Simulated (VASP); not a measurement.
A run of VASP 6.6.1 is set up as follows.

Contents of INCAR:

```
ALGO = Normal ; EDIFF = 1E-7
ENCUT = 520 ; GGA = PE
ISIF = 2 ; ISMEAR = 0
LASPH = True ; LCHARG = False
LREAL = Auto ; LWAVE = False
NBANDS = 32 ; NELM = 80
PREC = Accurate ; SIGMA = 0.1
```

Contents of KPOINTS:

```
k-points
0
Gamma
  4 4 3
```

Contents of POSCAR:

```
LiBe16
1.0
   -2.2900000000     -3.9663960000      0.0000000000
    3.4350000000     -1.9831980000      0.0000000000
    0.0000000000      0.0000000000      7.1768600000
Be Li
16 1
Direct
    0.7373188443      0.4979898554      0.0141996639
    0.5038425961      0.3224053989      0.2576162834
    0.7545803741      0.4854812392      0.4999830009
    0.5717883992      0.2667448134      0.7495484098
    0.5328263761      0.0081366525      0.0062904947
    0.2587680610      0.8260316913      0.2268879426
    0.5028763023     -0.0256472395      0.4867911594
    0.1994669094      1.0584597445      0.7034643284
    0.2435426922      0.4061748952      0.0215576171
    0.0002658694      0.3339431851      0.2566749247
    0.2540844759      0.4589331732      0.5108157328
   -0.0157617095      0.4370199957      0.7758882018
    0.0080077549     -0.0643147719     -0.0318756392
    0.7577856620      0.8264661327      0.2400428600
    0.0043469083     -0.0379011878      0.4619846284
    0.7906095420      0.8513050513      0.7162402499
    0.3899594419      0.6808570952      0.7966517391
```

Potentials or basis: VASP PAW PBE potentials, release 64 (Be, Li_sv).

Launch:

```bash
$ cat potpaw_PBE.64/Be/POTCAR potpaw_PBE.64/Li_sv/POTCAR > POTCAR
$ mpirun -np 1 vasp_std > vasp.out
```

Q: Predict the largest force.

A: 0.420 eV/Å.

Q: What does it give for the band gap on the k mesh?

A: Zero (an odd number of electrons rules out a gap without spin polarisation).

Forces on the atoms (eV/Å):
```
Be   0.043  0.071 -0.019
Be  -0.072  0.039  0.022
Be  -0.003  0.019  0.021
Be  -0.099 -0.012  0.086
Be  -0.062  0.163  0.058
Be  -0.099  0.057  0.129
Be  -0.037  0.021  0.073
Be   0.202 -0.061  0.025
Be   0.164 -0.218 -0.041
Be  -0.086  0.060 -0.087
Be  -0.012  0.030 -0.062
Be   0.062  0.029  0.026
Be   0.056 -0.085  0.081
Be  -0.046  0.031  0.038
Be   0.003  0.004  0.031
Be  -0.036 -0.126  0.037
Li   0.022 -0.021 -0.419
```

Caveat: the k points lie up to 0.40 Å⁻¹ apart, too coarse for converged energies and pressures of a metal.

Timing: the PBE single point behind this (17 atoms in its input) took 95 s (wall time) on one MPI rank of Intel Xeon 6975P-C (Granite Rapids). The host was shared, so the time is rough.
